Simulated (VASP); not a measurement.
Wanted: the native input for a VASP 6.6.1 run.

```
Task                   : single point
Functional             : PBE
Potentials or basis    : VASP PAW PBE potentials, release 64 (Be, Zn, Te)
Cutoff                 : 520 eV
k mesh                 : 6 × 6 × 2
Occupations            : gaussian, width 0.02 eV
Spin                   : no spin polarisation
Dipole correction      : no
Further INCAR settings : ALGO = Normal; EDIFF = 1e-06; NBANDS = 56
```

The structure of BeZn2Te3 lies in POSCAR:

```
BeZn2Te3
1.0
    4.2362614434      0.0000000000      0.0000000000
   -2.1181307217      3.6687100270      0.0000000000
    0.0000000000      0.0000000000     21.0053735610
Be Zn Te
2 4 6
Direct
    0.3333333333      0.6666666667      0.0019057857
    0.6666666667      0.3333333333      0.5019057857
    0.3333333333      0.6666666667      0.3392168948
    0.3333333333      0.6666666667      0.6659947951
    0.6666666667      0.3333333333      0.1659947951
    0.6666666667      0.3333333333      0.8392168948
    0.3333333333      0.6666666667      0.1191295674
    0.3333333333      0.6666666667      0.4662709249
    0.3333333333      0.6666666667      0.7924820222
    0.6666666667      0.3333333333      0.2924820222
    0.6666666667      0.3333333333      0.6191295674
    0.6666666667      0.3333333333      0.9662709249
```

These files were run (other wordings do the same):

INCAR

```
ALGO     = Normal         # electronic algorithm
EDIFF    = 1E-6           # SCF threshold, eV
ENCUT    = 520            # plane-wave cutoff, eV
GGA      = PE             # functional
ISIF     = 2              # what is computed and relaxed
ISMEAR   = 0              # smearing method
LASPH    = T              # aspherical terms in the spheres
LCHARG   = F              # write CHGCAR
LREAL    = F              # projectors in reciprocal space
LWAVE    = F              # write WAVECAR
NBANDS   = 56             # bands
NELM     = 80             # most SCF steps
PREC     = Accurate       # precision mode
SIGMA    = 0.02           # smearing width, eV
```

KPOINTS

```
k-points
0
Gamma
  6 6 2
```

Potentials or basis: VASP PAW PBE potentials, release 64 (Be, Zn, Te).

Run with:

```bash
$ cat potpaw_PBE.64/Be/POTCAR potpaw_PBE.64/Zn/POTCAR potpaw_PBE.64/Te/POTCAR > POTCAR
$ mpirun -np 1 vasp_std > vasp.out
```

It gave:

The pressure is 0.1 GPa. The largest force is 0.013 eV/Å and the band gap on the k mesh is 1.57 eV, direct.

Caveat: spin-orbit coupling is left out, which moves the levels of the heavy elements.

Wall time 4.1 min on 1 thread of AMD EPYC 9R45 96-Core Processor (Zen 5), on a shared host, peak memory 0.51 GiB.
